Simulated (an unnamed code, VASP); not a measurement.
## Two plane-wave programs on MnO

```
Mn O
1.0
     0.00000    2.22300    2.22300
     2.22300    0.00000    2.22300
     2.22300    2.22300    0.00000
Mn O
1 1
Direct
  0.00000 0.00000 0.00000
  0.50000 0.50000 0.50000
```

Alike in both runs: task single point; functional PBE; k mesh 14 × 14 × 14; occupations gaussian, width 0.05 eV; collinear spin.

|  | VASP | unnamed code |
| --- | --- | --- |
| version | VASP 6.6.1 | unnamed code |
| potentials or method | VASP PAW PBE potentials, release 64 (Mn_pv, O) | scalar-relativistic, plane waves, PAW |
| plane-wave cutoff (eV) | 600 | 420 |
| valence electrons in the cell | 19 | 21 |

|  | VASP | unnamed code | unnamed code less VASP |
| --- | --- | --- | --- |
| gap on the k mesh at the Fermi level (eV) | none | none | - |
| pressure (GPa) | -0.6 | -0.6 | +0.02 |
| net moment per atom (μB) | 2.38 | 2.38 | 0.000 |
| size of the moment on the site where the two differ most (μB) | 4.32 | 4.04 | -0.283 |

Site moments also hang on the region over which each program counts them. A gap of «none» marks a metal or a gap that the smearing closes. With one functional, cell and mesh, what is left measures potentials, basis and numerics. VASP's potentials hold 19 valence electrons a cell and the unnamed code's 21, so a difference there can come from the potentials and not from the codes.

How long it took:

|  | VASP | unnamed code |
| --- | --- | --- |
| wall time | not given | 5.2 s |
| run on | 1 core | 2 threads |
| processor | virtual AMD Turin | Intel Xeon Platinum 8175M (Skylake/Cascade Lake) |
| launch command | `mpirun -np 1 vasp_std > vasp.out` | `dft run input.yaml --threads 2 --pin off --max-ram 5120MiB --backend cpu --events-out ev --progress --plain --runs-dir out` |

Each time is that of a single run on a shared host, so it is rough. A run may also have computed things that aren't shown. The unnamed code was a development build. These times show the scale of the cost.
